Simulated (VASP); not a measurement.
Here is a VASP 6.6.1 calculation.

INCAR

```
SYSTEM = AlGaN2
PREC = Accurate
ENCUT = 600
EDIFF = 1E-6
ISMEAR = 0
SIGMA = 0.05
LREAL = .False.
LASPH = .True.
NELM = 120
ALGO = Normal
ISIF = 2
LWAVE = .False.
LCHARG = .True.
GGA = CA
LELF = .True.
LVHAR = .True.
ISYM = 0
NBANDS = 36
GGA_COMPAT = .False.
```

File KPOINTS:

```
Automatic mesh
0
Gamma
  7 7 3
  0 0 0
```

The input POSCAR:

```
AlGaN2
1.0
   -3.1408770487      0.0000000000      0.0000000000
    0.0000000000     -3.1408770487      0.0000000000
   -1.5704385244      1.5704385244      8.8476758800
Al Ga N
2 2 4
Direct
    0.0922750000      0.9077250000      0.8154500000
    0.3422750000      0.6577250000      0.3154500000
   -0.2827250000      0.2827250000      0.5654500000
   -0.0327250000      0.0327250000      0.0654500000
    0.0327087975      0.4672912025      0.9345824050
    0.2827087975      0.2172912025      0.4345824050
   -0.3481587975      0.8481587975      0.6963175950
   -0.0981587975      0.5981587975      0.1963175950
```

Potentials or basis: VASP PAW LDA potentials, release 64 (Al, Ga_d, N).

Run with:

```sh
$ cat potpaw_LDA.64/Al/POTCAR potpaw_LDA.64/Ga_d/POTCAR potpaw_LDA.64/N/POTCAR > POTCAR
$ mpirun -np 1 vasp_std > vasp.out
```

(1) What does it give for the band gap on the k mesh?

(2) Estimate the largest force.

(3) Estimate the pressure.

## Answers

(1) zero (bands 26 and 27 overlap by 0.22 eV).

(2) 4.152 eV/Å.

(3) 2.3 GPa.

Caveat: the cell differs from its parent crystal (the part above a cut slid along it); the stress differs along the axes, from -19 to 27 GPa; semilocal functionals underestimate gaps, and a narrow one can read as zero; forces of over 1 eV/Å act on the atoms, so gaps and moduli don't describe the material at rest.

The LDA single point behind this (8 atoms in its input) took 7 min of wall time on one MPI rank of virtual AMD Turin. The host was shared with other jobs.
